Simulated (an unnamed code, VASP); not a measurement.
**BN: VASP beside the unnamed code**

The input INCAR:

```
SYSTEM = BN
  PREC = Accurate
  ENCUT = 600
  EDIFF = 1E-6
  ISMEAR = 0
  SIGMA = 0.05
  LREAL = .False.
  LASPH = .True.
  NELM = 120
  ALGO = Normal
  ISIF = 2
  LWAVE = .False.
  LCHARG = .True.
  GGA = PE
  LELF = .True.
  LVHAR = .True.
  NBANDS = 11
  GGA_COMPAT = .False.
```

Contents of KPOINTS:

```
Automatic mesh
0
Gamma
  12 12 12
  0 0 0
```

File POSCAR:

```
BN
1.0
    0.0000000000      1.8123485119      1.9074968088
    1.8123485119      0.0000000000      1.9074968088
    1.8123485119      1.8123485119      0.0000000000
B N
1 1
Direct
    0.0000000000      0.0000000000      0.0000000000
    0.7500000000      0.7500000000      0.7500000000
```

Input for the unnamed code:

```yaml
crystal:
  lattice:
    - [0.0, 1.8123485119, 1.9074968088]
    - [1.8123485119, 0.0, 1.9074968088]
    - [1.8123485119, 1.8123485119, 0.0]
  atoms:
    - { symbol: B, position: [0.0, 0.0, 0.0] }
    - { symbol: "N", position: [0.75, 0.75, 0.75] }
basis:
  ecutwfc: 420
  xc_grid: 3
kpoints:
  mp_grid: { grid: [12, 12, 12] }
hamiltonian:
  xc: pbe
scf:
  occupations: { method: gaussian, width: 0.05 }
output:
  forces: true
  eigenvalues: true
  stress: true
```

Alike in both runs: task single point; functional PBE; k mesh 12 × 12 × 12; occupations gaussian, width 0.05 eV; no spin polarisation.

```csv
,VASP,unnamed code
version,VASP 6.6.1,unnamed code
potentials or method,"VASP PAW PBE potentials, release 64 (B, N)","scalar-relativistic, plane waves, PAW"
plane-wave cutoff (eV),600,420
valence electrons in the cell,8,8
```

The unnamed code gave:

```
gap on the k mesh at the Fermi level (eV)                     : 3.97
pressure (GPa)                                                : -17.3
traceless stress, the component that is largest in VASP (GPa) : -21.19
```

Problem. Estimate VASP's values.

Solution. gap on the k mesh at the Fermi level (eV): 3.96; pressure (GPa): -17.4; traceless stress, the component that is largest in VASP (GPa): -21.21.

Run times:

- unnamed code: 1.6 s of wall time on 1 thread of an Arm Neoverse V2, started by `dft run input.yaml --threads 1 --pin off --max-ram 2560MiB --backend cpu --events-out ev --progress --plain --runs-dir out`.

Each time is that of a single run on a host shared with other jobs, which can slow it. A time includes anything else that the run computed. The unnamed code was a development build.
